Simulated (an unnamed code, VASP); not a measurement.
Two plane-wave programs on Na

```
CELL_PARAMETERS angstrom
3.76700 0.00000 0.00000
-1.88350 3.26232 0.00000
0.00000 0.00000 6.15400
ATOMIC_POSITIONS crystal
Na 0.26436 0.52873 0.25000
Na 0.66667 0.33333 0.75000
```

Alike in both runs: task single point; functional PBEsol; k mesh 12 × 12 × 8; occupations gaussian, width 0.15 eV; no spin polarisation.

|  | VASP | unnamed code |
| --- | --- | --- |
| version | VASP 6.6.1 | unnamed code |
| potentials or method | VASP PAW PBE potentials, release 64 (Na_pv) | scalar-relativistic, plane waves, PAW |
| plane-wave cutoff (eV) | 520 | 420 |
| valence electrons in the cell | 14 | 18 |

|  | VASP | unnamed code | unnamed code less VASP |
| --- | --- | --- | --- |
| gap on the k mesh at the Fermi level (eV) | none | none | - |
| pressure (GPa) | -0.3 | -0.3 | +0.03 |
| traceless stress, the component that is largest in VASP (GPa) | -0.35 | -0.35 | +0.001 |
| rms of the force components (eV/Å) | 0.018 | 0.018 | +0.0001 |

VASP's potentials were made for PBE, not for PBEsol. Atom by atom the forces differ by 0.000 eV/Å (rms over components). A gap of «none» marks a metal or a gap that the smearing closes. With one functional, cell and mesh, what is left measures potentials, basis and numerics. VASP's potentials hold 14 valence electrons a cell and the unnamed code's 18, so a difference there can come from the potentials and not from the codes.

Run times:

|  | VASP | unnamed code |
| --- | --- | --- |
| wall time | not given | 9.8 s |
| run on | 1 core | 1 thread |
| processor | Intel Xeon 8259CL | Arm Neoverse V1 |
| launch command | `mpirun -np 1 vasp_std > vasp.out` | `dft run input.yaml --threads 1 --pin off --max-ram 2560MiB --backend cpu --events-out ev --progress --plain --runs-dir out` |

Each time is that of a single run on a host shared with other jobs, which can slow it. A time includes anything else that the run computed. The unnamed code was a development build.
